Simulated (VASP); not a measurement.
Write the native input for VASP 6.6.1 that does the following.

```yaml
Task: single point
Functional: PBE
Potentials_or_basis: VASP PAW PBE potentials, release 64 (Cr_sv)
Cutoff: 700 eV
k_mesh: 12 × 12 × 10
Occupations: gaussian, width 0.1 eV
Spin: no spin polarisation
Dipole_correction: no
Further_INCAR_settings: ALGO = Normal; EDIFF = 1e-06; NBANDS = 36
```

The structure of Cr lies in POSCAR:

```
Cr
1.0
    3.8279718897      0.0000000000      0.0000000000
   -1.9139859448      3.3151209014      0.0000000000
    0.0000000000      0.0000000000      4.3628979968
Cr
4
Direct
    0.0000000000      0.0000000000      0.2500000000
    0.0000000000      0.0000000000      0.7500000000
    0.3333333333      0.6666666667      0.7500000000
    0.6666666667      0.3333333333      0.2500000000
```

This isn't the form of Cr at room conditions, which is bcc.

The input as run:

INCAR

```
PREC = Accurate ; ENCUT = 700
EDIFF = 1E-6 ; ISMEAR = 0
SIGMA = 0.1 ; LREAL = F
LASPH = T ; NELM = 120
ALGO = Normal ; ISIF = 2
LWAVE = F ; LCHARG = F
GGA = PE ; NBANDS = 36
GGA_COMPAT = F
```

KPOINTS

```
regular mesh
0
Gamma
  12 12 10
```

Potentials or basis: VASP PAW PBE potentials, release 64 (Cr_sv).

Command:

```bash
$ cat potpaw_PBE.64/Cr_sv/POTCAR > POTCAR
$ mpirun -np 1 vasp_std > vasp.out
```

Results of the run:

```
Pressure               : -0.7 GPa
Band gap on the k mesh : zero (bands 28 and 29 overlap by 0.50 eV)
```

Caveat: the run has no spin polarisation.

It took 6.1 min on 1 thread of Intel(R) Xeon(R) 6975P-C (Granite Rapids) (shared host), peak memory 0.38 GiB.
